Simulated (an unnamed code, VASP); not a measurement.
**BP in VASP and in the unnamed code**

The input INCAR:

```
  PREC = Accurate
  ENCUT = 500
  EDIFF = 1E-6
  ISMEAR = 0
  SIGMA = 0.01
  LREAL = F
  LASPH = T
  NELM = 120
  ALGO = Normal
  ISIF = 2
  LWAVE = F
  LCHARG = T
  GGA = CA
  LELF = T
  LVHAR = T
  NBANDS = 11
  GGA_COMPAT = F
```

Contents of KPOINTS:

```
Automatic mesh
0
Gamma
  8 8 8
```

POSCAR

```
BP
1.0
    0.0000000000      2.2453831324      2.2453831324
    2.2453831324      0.0000000000      2.2453831324
    2.2453831324      2.2453831324      0.0000000000
B P
1 1
Direct
   -0.0022267915     -0.0022267915     -0.0022267915
    0.7500000000      0.7500000000      0.7500000000
```

Input for the unnamed code:

```yaml
crystal:
  lattice:
    - [0.0, 2.24538313239, 2.24538313239]
    - [2.24538313239, 0.0, 2.24538313239]
    - [2.24538313239, 2.24538313239, 0.0]
  atoms:
    - { symbol: B, position: [-0.002226791467, -0.002226791467, -0.002226791467] }
    - { symbol: P, position: [0.75, 0.75, 0.75] }
kpoints:
  mp_grid: { grid: [8, 8, 8] }
scf:
  occupations: { method: fixed }
  convergence: { dr2_threshold: 1.0e-10 }
hamiltonian:
  xc: lda
  pseudopotentials: { kind: paw }
output:
  forces: true
  stress: true
  eigenstates:
    kpoints:
      - [0.0, 0.0, 0.0]
      - [0.0, 0.416043776, 0.416043775]
      - [0.416043776, 0.0, 0.416043775]
      - [0.416043776, 0.416043775, 0.0]
      - [0.5, 0.5, 0.0]
      - [0.5, 0.0, 0.5]
      - [0.0, 0.5, 0.5]
      - [0.0, 0.5, 0.0]
      - [0.5, 0.0, 0.0]
      - [0.0, 0.0, 0.5]
      - [0.5, 0.5, 0.5]
  eigenvalues: true
```

Change from the starting cell: atom 1 moved by [-0.01, -0.01, -0.01] A, PAW files.

Alike in both runs: task single point; functional LDA; k mesh 8 × 8 × 8; no spin polarisation.

|  | VASP | unnamed code |
| --- | --- | --- |
| version | VASP 6.6.1 | unnamed code |
| potentials or method | VASP PAW LDA potentials, release 64 (B, P) | PAW with the unnamed code's default frozen-core files, scalar-relativistic |
| plane-wave cutoff (eV) | 500 | 420 |
| occupations | gaussian, width 0.01 eV | fixed |
| valence electrons in the cell | 8 | 8 |

|  | VASP | unnamed code | unnamed code less VASP |
| --- | --- | --- | --- |
| gap on the k mesh at the Fermi level (eV) | 1.10 | 1.10 | 0.000 |
| pressure (GPa) | -0.1 | 0.0 | +0.11 |
| traceless stress, the component that is largest in VASP (GPa) | 0.59 | 0.60 | +0.007 |
| rms of the force components (eV/Å) | 0.204 | 0.205 | +0.0009 |

LDA's correlation is that of Perdew and Zunger in VASP and of Perdew and Wang (1992) in the unnamed code. Atom by atom the forces differ by 0.001 eV/Å (rms over components).

Run times:

- unnamed code: 2.4 s of wall time on 1 thread of an Arm Neoverse V1, started by `dft run input.yaml --threads 1 --pin off --max-ram 3072MiB --backend cpu --events-out ev --progress --plain --runs-dir out`.

Each time is that of a single run on a shared host, so it is rough. A time includes anything else that the run computed. The unnamed code was a development build.
